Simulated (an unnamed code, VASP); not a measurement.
TiN: VASP beside the unnamed code

```
Ti N
1.0
     0.00000    2.08589    2.08589
     2.08589    0.00000    2.08589
     2.08589    2.08589    0.00000
Ti N
1 1
Direct
  0.00000 0.00000 0.00000
  0.50000 0.50000 0.50000
```

Alike in both runs: functional LDA; k mesh 18 × 18 × 18; occupations gaussian, width 0.1 eV; no spin polarisation.

The unnamed code relaxed the structure, and its values are those at the end. VASP's run is a single point on that final structure, the one shown.

```csv
,VASP,unnamed code
version,VASP 6.6.1,unnamed code
potentials or method,"VASP PAW LDA potentials, release 64 (Ti_sv, N), cutoff 600 eV","scalar-relativistic, plane waves, PAW"
valence electrons in the cell,17,17
```

The unnamed code gave:

| Quantity | Value |
| --- | --- |
| gap on the k mesh at the Fermi level (eV) | none |
| pressure (GPa) | 0.0 |

**Question.** Which values does VASP return?

**Answer.** gap on the k mesh at the Fermi level (eV): none; pressure (GPa): 1.0.

LDA's correlation is that of Perdew and Zunger in VASP and of Perdew and Wang (1992) in the unnamed code. A gap of «none» marks a metal or a gap that the smearing closes.

Cost of the runs:

- unnamed code: 2.1 s of wall time on 4 threads of an AMD EPYC 9R45 (Zen 5), started by `dft run input.yaml --threads 4 --pin off --max-ram 11264MiB --backend cpu --events-out ev --progress --plain --runs-dir out`.

Each run was timed once on a shared host, so it is rough. The unnamed code's time covers its whole relaxation, of 4 steps. The unnamed code was a development build.
